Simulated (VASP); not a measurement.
# AlNi (Pm-3m) in VASP: notebook

Runs on AlNi. Level: LDA. Tasks: relaxation of cell and atoms, single point.

All numbers are computed with VASP 6.6.1; they aren't measurements. Logs are shortened: lines on timing, memory, paths and dates and some standing lists are left out, and cuts for length are marked.

## Step 1: The cell of the first run

The structure is cubic, space group Pm-3m (No. 221). The conventional cell has a = 2.860 Å, b = 2.860 Å, c = 2.860 Å, α = 90.00°, β = 90.00°, γ = 90.00°. Within 3.3 Å of Al (site symmetry m-3m) lie 8 Ni at 2.48 Å and 6 Al at 2.86 Å. Within 3.3 Å of Ni (site symmetry m-3m) lie 8 Al at 2.48 Å and 6 Ni at 2.86 Å.

## Step 2: Relaxation of cell and atoms, LDA

Contents of INCAR:

```
  PREC = Accurate
  ENCUT = 600
  EDIFF = 1E-7
  ISMEAR = 0
  SIGMA = 0.1
  LREAL = F
  LASPH = T
  NELM = 120
  ALGO = Normal
  ISIF = 3
  LWAVE = F
  LCHARG = F
  IBRION = 2
  NSW = 100
  EDIFFG = -0.002
  GGA_COMPAT = F
  NELMIN = 4
```

Contents of KPOINTS:

```
regular mesh
0
Gamma
  12 12 12
```

Contents of POSCAR:

```
AlNi
1.0
    2.8597112900      0.0000000000      0.0000000000
    0.0000000000      2.8597112900      0.0000000000
    0.0000000000      0.0000000000      2.8597112900
Al Ni
1 1
Direct
    0.5000000000      0.5000000000      0.5000000000
    0.0000000000      0.0000000000      0.0000000000
```

Potentials or basis: VASP PAW LDA potentials, release 64 (Al, Ni).

The run is started by

```
> cat potpaw_LDA.64/Al/POTCAR potpaw_LDA.64/Ni/POTCAR > POTCAR
> mpirun -np 1 vasp_std > vasp.out
```

OUTCAR:

```text
PREC = Accurate
   ENCUT = 600
   EDIFF = 1E-7
   ISMEAR = 0
   LREAL = F
   LASPH = T
   NELM = 120
   ISIF = 3
   IBRION = 2
   NSW = 100
   EDIFFG = -0.002
   NELMIN = 4

 ion  position               nearest neighbor table
   1  0.500  0.500  0.500-   2 2.48   2 2.48   2 2.48   2 2.48   2 2.48   2 2.48   2 2.48   2 2.48

   2  0.000  0.000  0.000-   1 2.48   1 2.48   1 2.48   1 2.48   1 2.48   1 2.48   1 2.48   1 2.48

  LATTYP: Found a simple cubic cell.
 ALAT       =     2.8597112900

  Lattice vectors:

 A1 = (   2.8597112900,   0.0000000000,   0.0000000000)
 A2 = (   0.0000000000,   2.8597112900,   0.0000000000)
 A3 = (   0.0000000000,   0.0000000000,   2.8597112900)

Analysis of symmetry for initial positions (statically):
=====================================================================
 Subroutine PRICEL returns:
 Original cell was already a primitive cell.

 Routine SETGRP: Setting up the symmetry group for a
 simple cubic supercell.

 Subroutine GETGRP returns: Found 48 space group operations
 (whereof 48 operations were pure point group operations)
 out of a pool of 48 trial point group operations.

The static configuration has the point symmetry O_h .

Analysis of symmetry for dynamics (positions and initial velocities):
=====================================================================
 Subroutine PRICEL returns:
 Original cell was already a primitive cell.

 Routine SETGRP: Setting up the symmetry group for a
 simple cubic supercell.

 Subroutine GETGRP returns: Found 48 space group operations
 (whereof 48 operations were pure point group operations)
 out of a pool of 48 trial point group operations.

The dynamic configuration has the point symmetry O_h .

 Subroutine INISYM returns: Found 48 space group operations
 (whereof 48 operations are pure point group operations),
 and found     1 'primitive' translations

----------------------------------------------------------------------------------------

                                     Primitive cell

  volume of cell :      23.3866

  direct lattice vectors                    reciprocal lattice vectors
     2.859711290  0.000000000  0.000000000     0.349685650  0.000000000  0.000000000
     0.000000000  2.859711290  0.000000000     0.000000000  0.349685650  0.000000000
     0.000000000  0.000000000  2.859711290     0.000000000  0.000000000  0.349685650

  length of vectors
     2.859711290  2.859711290  2.859711290     0.349685650  0.349685650  0.349685650

  position of ions in fractional coordinates (direct lattice)
     0.500000000  0.500000000  0.500000000
     0.000000000  0.000000000  0.000000000

  ion indices of the primitive-cell ions
   primitive index   ion index
                 1           1
                 2           2

----------------------------------------------------------------------------------------

 KPOINTS: regular mesh

Automatic generation of k-mesh.
 Grid dimensions read from file:
 generate k-points for:   12   12   12

 Generating k-lattice:

  Cartesian coordinates                     Fractional coordinates (reciprocal lattice)
     0.029140471  0.000000000  0.000000000     0.083333333  0.000000000  0.000000000
     0.000000000  0.029140471  0.000000000     0.000000000  0.083333333  0.000000000
     0.000000000  0.000000000  0.029140471     0.000000000  0.000000000  0.083333333

  Length of vectors
     0.029140471  0.029140471  0.029140471

  Shift w.r.t. Gamma in fractional coordinates (k-lattice)
     0.000000000  0.000000000  0.000000000

 Subroutine IBZKPT returns following result:
 ===========================================

 Found     84 irreducible k-points:

 Following reciprocal coordinates:
            Coordinates               Weight
  0.000000  0.000000  0.000000      1.000000
  0.083333  0.000000  0.000000      6.000000
  0.166667  0.000000  0.000000      6.000000
  0.250000  0.000000  0.000000      6.000000
  0.333333  0.000000  0.000000      6.000000
  0.416667  0.000000  0.000000      6.000000
[... 16 lines left out ...]
  0.333333  0.333333  0.000000     12.000000
  0.416667  0.333333  0.000000     24.000000
 [... further k-points ...]
   k-points           NKPTS =     84   k-points in BZ     NKDIM =     84   number of bands    NBANDS=     10
   number of dos      NEDOS =    301   number of ions     NIONS =      2
   total plane-waves  NPLWV =  13824
   dimension x,y,z NGX =    24 NGY =   24 NGZ =   24
   dimension x,y,z NGXF=    48 NGYF=   48 NGZF=   48
   ions per type =               1   1
   NGX,Y,Z   is equivalent  to a cutoff of  13.95, 13.95, 13.95 a.u.
   NGXF,Y,Z  is equivalent  to a cutoff of  27.90, 27.90, 27.90 a.u.
 SYSTEM =  unknown system
   PREC   = accura    normal or accurate (medium, high low for compatibility)
   ISTART =      0    job   : 0-new  1-cont  2-samecut
   ICHARG =      2    charge: 1-file 2-atom 10-const
   ISPIN  =      1    spin polarized calculation?
   LNONCOLLINEAR =      F non collinear calculations
   LSORBIT =      F    spin-orbit coupling
   LASPH  =      T    aspherical Exc in radial PAW
   ENCUT  =  600.0 eV  44.10 Ry    6.64 a.u.   5.71  5.71  5.71*2*pi/ulx,y,z
   NELM   =    120;   NELMIN=  4; NELMDL= -5     # of ELM steps
   EDIFF  = 0.1E-06   stopping-criterion for ELM
   LREAL  =      F    real-space projection
   EDIFFG = -.2E-02   stopping-criterion for IOM
   NSW    =    100    number of steps for IOM
   IBRION =      2    ionic relax: 0-MD 1-quasi-New 2-CG
   NFREE  =      1    steps in history (QN), initial steepest desc. (CG)
   ISIF   =      3    stress and relaxation
   ISYM   =      2    0-nonsym 1-usesym 2-fastsym
   POTIM  = 0.5000    time-step for ionic-motion
   TEBEG  =    0.0;   TEEND  =   0.0 temperature during run
   PSTRESS=    0.0 pullay stress
   NELECT =      13.0000    total number of electrons
   NUPDOWN=      -1.0000    fix difference up-down
   EMIN   =  10.00;   EMAX   =-10.00  energy-range for DOS
   EFERMI =   0.00;   METHOD = LEGACY
   ISMEAR =     0;   SIGMA  =   0.10  broadening in eV -4-tet -1-fermi 0-gaus
   EFERMI_NEDOS =   21; number of points for ismear=-14 and -15
   IALGO  =     38    algorithm
   IMIX   =      4    mixing-type and parameters
     AMIX     =   0.40;   BMIX     =  1.00
     AMIX_MAG =   1.60;   BMIX_MAG =  1.00
  volume/ion in A,a.u.               =      11.69        78.91
  Fermi-wavevector in a.u.,A,eV,Ry     =   1.346068  2.543700 24.652394  1.811900
  Thomas-Fermi vector in A             =   2.473930
   LORBIT       =      0    0 simple, 1 ext, 2 COOP (PROOUT), +10 PAW based schemes
   GGA     = CA    functional components
   LHFCALC =     F    Hartree Fock is set to
   AEXX    =    0.0000 exact exchange contribution
   IVDW    =     0    specifies the selected vdW correction
   LEPSILON=     F    determine dielectric tensor
   LRPA    =     F    only Hartree local field effects (RPA)
 conjugate gradient relaxation of ions
 non-spin polarized calculation
 Gauss-broadening in eV      SIGMA  =   0.10
  energy-cutoff  :      600.00
  volume of cell :       23.39
 maximum number of plane-waves:       804
 NGX is ok and might be reduce to    24

--------------------------------------- Ionic step        1  -------------------------------------------

 number of electron      13.0000010 magnetization

 Free energy of the ion-electron system (eV)
  ---------------------------------------------------
  ext. energy  EPLUGINS =         0.00000000
  ---------------------------------------------------
  free energy    TOTEN  =       -12.18704588 eV

  energy without entropy =      -12.18275766  energy(sigma->0) =      -12.18490177

------------------------ aborting loop because EDIFF is reached ----------------------------------------

  FORCE on cell =-STRESS in cart. coord.  units (eV):
  Direction    XX          YY          ZZ          XY          YZ          ZX
  --------------------------------------------------------------------------------------
  -------------------------------------------------------------------------------------
  Total       -0.6901732     -0.6901732     -0.6901732      0.0000000     -0.0000000      0.0000000
  in kB      -47.2826818    -47.2826818    -47.2826818      0.0000000     -0.0000000      0.0000000
  external PRESSURE =     -47.2826818 kB  Pullay stress =       0.0000000 kB
[... 165 lines left out ...]
  energy  without entropy=      -12.1922115350  energy(sigma->0) =      -12.19430787

--------------------------------------- Ionic step        6  -------------------------------------------

 number of electron      12.9999995 magnetization

 Free energy of the ion-electron system (eV)
  ---------------------------------------------------
  ext. energy  EPLUGINS =         0.00000000
  ---------------------------------------------------
  free energy    TOTEN  =       -12.19640492 eV

  energy without entropy =      -12.19221301  energy(sigma->0) =      -12.19430897

 E-fermi :  10.4600     XC(G=0): -12.5415

 val. band max:       10.4420683321   @ k =   0.5000   0.4167   0.3333
 cond. band min:      10.4721144202   @ k =   0.3333   0.1667   0.0000
 fundamental gap:      0.0300460881
 Fermi energy:        10.4599915627

 k-point     1 :       0.0000    0.0000    0.0000
  band No.  band energies     occupation
      1      -1.0316      2.00000
      2       6.9262      2.00000
      3       6.9262      2.00000
      4       8.7462      2.00000
      5       8.7462      2.00000
      6       8.7462      2.00000
      7      16.0941      0.00000
      8      16.0941      0.00000
      9      16.0941      0.00000
     10      18.7960      0.00000
[... 287 lines left out ...]
 k-point    24 :       0.4167    0.3333    0.0000
  band No.  band energies     occupation
      1       3.7583      2.00000
      2       5.8605      2.00000
      3       7.3972      2.00000
      4       7.8378      2.00000
      5       8.1649      2.00000
      6       8.3159      2.00000
      7       9.8325      2.00000
      8      13.0485      0.00000
      9      15.1900      0.00000
     10      21.7763      0.00000

 [... further k-points ...]

------------------------ aborting loop because EDIFF is reached ----------------------------------------

  FORCE on cell =-STRESS in cart. coord.  units (eV):
  Direction    XX          YY          ZZ          XY          YZ          ZX
  --------------------------------------------------------------------------------------
  -------------------------------------------------------------------------------------
  Total       -0.0007601     -0.0007601     -0.0007601     -0.0000000     -0.0000000      0.0000000
  in kB       -0.0534920     -0.0534920     -0.0534920     -0.0000000     -0.0000000      0.0000000
  external PRESSURE =      -0.0534920 kB  Pullay stress =       0.0000000 kB
[... 17 lines left out ...]
  FREE ENERGIE OF THE ION-ELECTRON SYSTEM (eV)
  ---------------------------------------------------
  free  energy   TOTEN  =       -12.1964049209 eV

  energy  without entropy=      -12.1922130139  energy(sigma->0) =      -12.19430897

 reached required accuracy - stopping structural energy minimisation
```

Run time: 23 s. Hardware: 1 thread of Intel Xeon Platinum 8559C (Emerald Rapids), shared host; peak memory 0.15 GiB.

What came out:

```yaml
Free_energy: -12.1964 eV
Relaxed_volume: 11.38 Å³/atom
Relaxed_cell: a = 2.834 Å, b = 2.834 Å, c = 2.834 Å, α = 90.00°, β = 90.00°, γ = 90.00°
Space_group_after_relaxing_to_0.1_Å: Pm-3m (No. 221)
Energy_gained_by_relaxing: 4.7 meV/atom
Ionic_steps: 6
Pressure_after_relaxing: 0.0 GPa
Band_gap_on_the_k_mesh: zero (an odd number of electrons rules out a gap without spin polarisation)
```

The path:
| step | energy change (eV) | largest force (eV/Å) | pressure (GPa) | volume (Å³) |
| --- | --- | --- | --- | --- |
| 1 | 0.0000 | 0.0000 | -4.73 | 23.39 |
| 2 | -0.0020 | 0.0000 | 4.55 | 22.24 |
| 3 | -0.0094 | 0.0000 | -0.04 | 22.77 |
| 4 | -0.0094 | 0.0000 | 0.07 | 22.76 |
| 5 | -0.0094 | 0.0000 | -0.04 | 22.77 |
| 6 | -0.0094 | 0.0000 | -0.01 | 22.77 |

Final structure:
```
Al Ni
1.0
     2.83416    0.00000    0.00000
     0.00000    2.83416    0.00000
     0.00000    0.00000    2.83416
Al Ni
1 1
Direct
  0.50000 0.50000 0.50000
  0.00000 0.00000 0.00000
```

Spin polarisation is off, so any magnetic state and its effect on volume and gap are missing.

## Step 3: Relaxation of cell and atoms, LDA

This run uses another cell than the first one, of 11.36 Å³/atom.

Contents of INCAR:

```
SYSTEM = AlNi
PREC     = Accurate       ! precision mode
ENCUT    = 600            ! plane-wave cutoff, eV
EDIFF    = 1E-7           ! SCF threshold, eV
ISMEAR   = -1             ! smearing method
SIGMA    = 0.15           ! smearing width, eV
LREAL    = .FALSE.        ! projectors in reciprocal space
LASPH    = .TRUE.         ! aspherical terms in the spheres
NELM     = 120            ! most SCF steps
ALGO     = Normal         ! electronic algorithm
ISIF     = 3              ! what is computed and relaxed
LWAVE    = .FALSE.        ! write WAVECAR
LCHARG   = .FALSE.        ! write CHGCAR
IBRION   = 2              ! ionic algorithm
NSW      = 80             ! ionic steps
EDIFFG   = -0.001         ! ionic threshold
GGA_COMPAT= .FALSE.      
NELMIN   = 4
```

Contents of KPOINTS:

```
regular mesh
0
G
  12 12 12
  0 0 0
```

Contents of POSCAR:

```
AlNi
1.0
    2.8324416043      0.0000000000      0.0000000000
    0.0000000000      2.8324416043      0.0000000000
    0.0000000000      0.0000000000      2.8324416043
Al Ni
1 1
Direct
    0.5000000000      0.5000000000      0.5000000000
    0.0000000000      0.0000000000      0.0000000000
```

Potentials or basis: VASP PAW LDA potentials, release 64 (Al, Ni).

The run is started by

```
> cat potpaw_LDA.64/Al/POTCAR potpaw_LDA.64/Ni/POTCAR > POTCAR
> mpirun -np 1 vasp_std > vasp.out
```

It took 18 s on 1 thread of Intel Xeon 8481C, shared host; peak memory 0.15 GiB.

The run converged. Its results:

- Free energy: -12.2247 eV
- Relaxed volume: 11.39 Å³/atom
- Relaxed cell: a = 2.835 Å, b = 2.835 Å, c = 2.835 Å, α = 90.00°, β = 90.00°, γ = 90.00°
- Space group after relaxing (to 0.1 Å): Pm-3m (No. 221)
- Energy gained by relaxing: 0.0 meV/atom
- Ionic steps: 3
- Pressure after relaxing: 0.0 GPa
- Band gap on the k mesh: zero (an odd number of electrons rules out a gap without spin polarisation)

Final structure:
```xyz
2
Lattice="2.8350 0.0000 0.0000 0.0000 2.8350 0.0000 0.0000 0.0000 2.8350" Properties=species:S:1:pos:R:3 pbc="T T T"
Al    1.4175    1.4175    1.4175
Ni    0.0000    0.0000    0.0000
```

Levels at points of the mesh, in eV from the Fermi level:
| k point | band 5 | band 6 | band 7 | band 8 | band 9 | band 10 |
| --- | --- | --- | --- | --- | --- | --- |
| (0.00, 0.00, 0.00) | -1.71 | -1.71 | 5.65 | 5.65 | 5.65 | 8.35 |
| (0.50, 0.00, 0.00) | -2.46 | -1.61 | -0.73 | 8.40 | 10.19 | 10.19 |
| (0.50, 0.50, 0.00) | -2.28 | -2.28 | -1.14 | 1.51 | 2.68 | 12.65 |
| (0.50, 0.50, 0.50) | -1.11 | 1.96 | 1.96 | 1.96 | 4.01 | 4.67 |

Spin polarisation is off, so any magnetic state and its effect on volume and gap are missing.

(Continued in part 2 of 2.)

The gap in the log of VASP goes by the Fermi energy; the results here count the filled bands.